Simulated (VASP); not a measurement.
Input of a VASP 6.6.1 run:

The input INCAR:

```
SYSTEM = SnO2
ALGO = Normal ; EDIFF = 1E-6
ENCUT = 520 ; GGA = CA
ISIF = 2 ; ISMEAR = 0
LASPH = .True. ; LCHARG = .False.
LREAL = .False. ; LWAVE = .False.
NBANDS = 35 ; NELM = 100
PREC = Accurate ; SIGMA = 0.05
```

The input KPOINTS:

```
k-points
0
Gamma
  10 10 10
  0 0 0
```

The input POSCAR:

```
SnO2
1.0
   -1.9861130365      1.9861130365      5.0901677903
    1.9861130365     -1.9861130365      5.0901677903
    1.9861130365      1.9861130365     -5.0901677903
Sn O
2 4
Direct
    0.7562084543      0.2500000000      0.5062084543
   -0.0062084543      0.0000000000     -0.0062084543
    0.8064381337      0.7969975834      0.0094405503
    0.9435618663      0.4530024166      0.4905594497
    0.2066123813      0.2030024166      0.0036099647
    0.5433876187      0.0469975834      0.4963900353
```

Potentials or basis: VASP PAW LDA potentials, release 64 (Sn_d, O).

Launch:

```sh
$ cat potpaw_LDA.64/Sn_d/POTCAR potpaw_LDA.64/O/POTCAR > POTCAR
$ mpirun -np 1 vasp_std > vasp.out
```

(1) Estimate the band gap on the k mesh.

(2) What does it give for the pressure?

## Answers

(1) 1.74 eV (least direct gap 2.15 eV).

(2) 0.9 GPa.

Caveat: the cell differs from its parent crystal (atoms displaced along a vibrational mode); spin-orbit coupling is left out, which moves the levels of the heavy elements.

Run time: the LDA single point behind this (6 atoms in its input) took 30 min on one MPI rank of Intel Xeon (Emerald Rapids). The host was shared with other jobs, which can slow a run.
